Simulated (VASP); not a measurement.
# RbCl (Fm-3m) in VASP: a series of runs, part 2 of 2

VASP 6.6.1. The steps go on from the part before.

### 3 Electric field gradients, PBEsol (volume scaled by 0.98)

Input file INCAR:

```
PREC = Accurate
ENCUT = 400
EDIFF = 1E-8
ISMEAR = -1
SIGMA = 0.02
LREAL = False
LASPH = True
NELM = 120
ALGO = Normal
ISIF = 2
LWAVE = False
LCHARG = False
GGA = PS
LEFG = True
NBANDS = 15
GGA_COMPAT = False
```

Input file KPOINTS:

```
Automatic mesh
0
Gamma
  8 8 8
```

Input file POSCAR:

```
RbCl
1.0
    0.0000000000      3.2865005704      3.2865005704
    3.2865005704      0.0000000000      3.2865005704
    3.2865005704      3.2865005704      0.0000000000
Rb Cl
1 1
Direct
    0.0000000000      0.0000000000      0.0000000000
    0.5000000000      0.5000000000      0.5000000000
```

Potentials or basis: VASP PAW PBE potentials, release 64 (Rb_sv, Cl).

Run with:

```sh
$ cat potpaw_PBE.64/Rb_sv/POTCAR potpaw_PBE.64/Cl/POTCAR > POTCAR
$ mpirun -np 1 vasp_std > vasp.out
```

OUTCAR:

```text
PREC = Accurate
   ENCUT = 400
   EDIFF = 1E-8
   ISMEAR = -1
   LREAL = False
   LASPH = True
   NELM = 120
   ISIF = 2
   GGA = PS

 ion  position               nearest neighbor table
   1  0.000  0.000  0.000-   2 3.29   2 3.29   2 3.29   2 3.29   2 3.29   2 3.29
   2  0.500  0.500  0.500-   1 3.29   1 3.29   1 3.29   1 3.29   1 3.29   1 3.29

  LATTYP: Found a face centered cubic cell.
 ALAT       =     6.5730011408

  Lattice vectors:

 A1 = (   0.0000000000,   3.2865005704,   3.2865005704)
 A2 = (   3.2865005704,   0.0000000000,   3.2865005704)
 A3 = (   3.2865005704,   3.2865005704,   0.0000000000)

Analysis of symmetry for initial positions (statically):
=====================================================================
 Subroutine PRICEL returns:
 Original cell was already a primitive cell.

 Routine SETGRP: Setting up the symmetry group for a
 face centered cubic supercell.

 Subroutine GETGRP returns: Found 48 space group operations
 (whereof 48 operations were pure point group operations)
 out of a pool of 48 trial point group operations.

The static configuration has the point symmetry O_h .

Analysis of symmetry for dynamics (positions and initial velocities):
=====================================================================
 Subroutine PRICEL returns:
 Original cell was already a primitive cell.

 Routine SETGRP: Setting up the symmetry group for a
 face centered cubic supercell.

 Subroutine GETGRP returns: Found 48 space group operations
 (whereof 48 operations were pure point group operations)
 out of a pool of 48 trial point group operations.

The dynamic configuration has the point symmetry O_h .
[... 164 lines left out ...]
     10       5.9713      0.00000
     11       5.9713      0.00000
     12       5.9713      0.00000
     13       6.9536      0.00000
     14       6.9536      0.00000
[... 401 lines left out ...]
      2     -13.9350      2.00000
      3      -9.9663      2.00000
      4      -9.9529      2.00000
      5      -9.8557      2.00000
      6      -2.6085      2.00000
      7      -2.2421      2.00000
      8      -2.2347      2.00000
      9       5.6688      0.00000
     10       5.8151      0.00000
     11       7.7197      0.00000
     12       7.8981      0.00000
     13       8.7200      0.00000
     14       9.7413      0.00000
     15       9.8273      0.00000

 [... further k-points ...]
[... 5 lines left out ...]
  --------------------------------------------------------------------------------------
  -------------------------------------------------------------------------------------
  Total       -0.0861324     -0.0861324     -0.0861324     -0.0000000     -0.0000000     -0.0000000
  in kB       -1.9437756     -1.9437756     -1.9437756     -0.0000000     -0.0000000     -0.0000000
  external PRESSURE =      -1.9437756 kB  Pullay stress =       0.0000000 kB

 VOLUME and BASIS-vectors are now :
 -----------------------------------------------------------------------------
  energy-cutoff  :      400.00
  volume of cell :       71.00
      direct lattice vectors                 reciprocal lattice vectors
     0.000000000  3.286500570  3.286500570    -0.152137506  0.152137506  0.152137506
     3.286500570  0.000000000  3.286500570     0.152137506 -0.152137506  0.152137506
     3.286500570  3.286500570  0.000000000     0.152137506  0.152137506 -0.152137506

 POSITION                                       TOTAL-FORCE (eV/Angst)
 -----------------------------------------------------------------------------------
      0.00000      0.00000      0.00000        -0.000000      0.000000     -0.000000
      3.28650      3.28650      3.28650         0.000000     -0.000000      0.000000
 -----------------------------------------------------------------------------------
    total drift:                                0.000000      0.000000      0.000000

  FREE ENERGIE OF THE ION-ELECTRON SYSTEM (eV)
  ---------------------------------------------------
  free  energy   TOTEN  =        -6.8951354810 eV

  energy  without entropy=       -6.8951354810  energy(sigma->0) =       -6.89513548

 Electric field gradients (V/A^2)
---------------------------------------------------------------------
 ion       V_xx      V_yy      V_zz      V_xy      V_xz      V_yz
---------------------------------------------------------------------
   1      -0.000    -0.000    -0.000    -0.000    -0.000    -0.000
   2      -0.000     0.000    -0.000    -0.000    -0.000    -0.000
---------------------------------------------------------------------

 Electric field gradients after diagonalization (V/A^2)
 (convention: |V_zz| > |V_xx| > |V_yy|)
----------------------------------------------------------------------
 ion       V_xx      V_yy      V_zz     asymmetry (V_yy - V_xx)/ V_zz
----------------------------------------------------------------------
   1       0.000     0.000    -0.000       0.000
   2       0.000     0.000    -0.001       0.000
----------------------------------------------------------------------

           NMR quadrupolar parameters

 Cq : quadrupolar parameter    Cq=e*Q*V_zz/h
 eta: asymmetry parameters     (V_yy - V_xx)/ V_zz
 Q  : nuclear electric quadrupole moment in mb (millibarn)
----------------------------------------------------------------------
 ion       Cq(MHz)       eta       Q (mb)
----------------------------------------------------------------------
   1      -0.000       0.000       1.000
   2      -0.000       0.000       1.000
----------------------------------------------------------------------
```

stdout:

```text
POSCAR found type information on POSCAR RbCl
 POSCAR found :  2 types and       2 ions
 scaLAPACK will be used
 -----------------------------------------------------------------------------
|                                                                             |
|                                                                             |
|     You enforced a specific xc type in the INCAR file but a different       |
|     I HOPE YOU KNOW WHAT YOU ARE DOING!                                     |
|                                                                             |
 -----------------------------------------------------------------------------

 LDA part: xc-table for (Slater+PW92), standard interpolation
 POSCAR, INCAR and KPOINTS ok, starting setup
 FFT: planning ... GRIDC
 FFT: planning ... GRID_SOFT
 FFT: planning ... GRID
 WAVECAR not read
 entering main loop
ion   1

ion   2
```

Wall time 51 s (1 thread of Intel Xeon 8259CL, shared host); peak memory 0.17 GiB.

What came out:

- Free energy: -6.8951 eV
- Pressure: -0.2 GPa
- Band gap on the k mesh: 4.85 eV, direct

Caveat: without QUAD_EFG the Cq values of the log hold for a quadrupole moment of 1 mb, not for the nuclei; the PAW data sets were made with another functional, which shifts forces and pressure a little. A k mesh can miss the band edges.
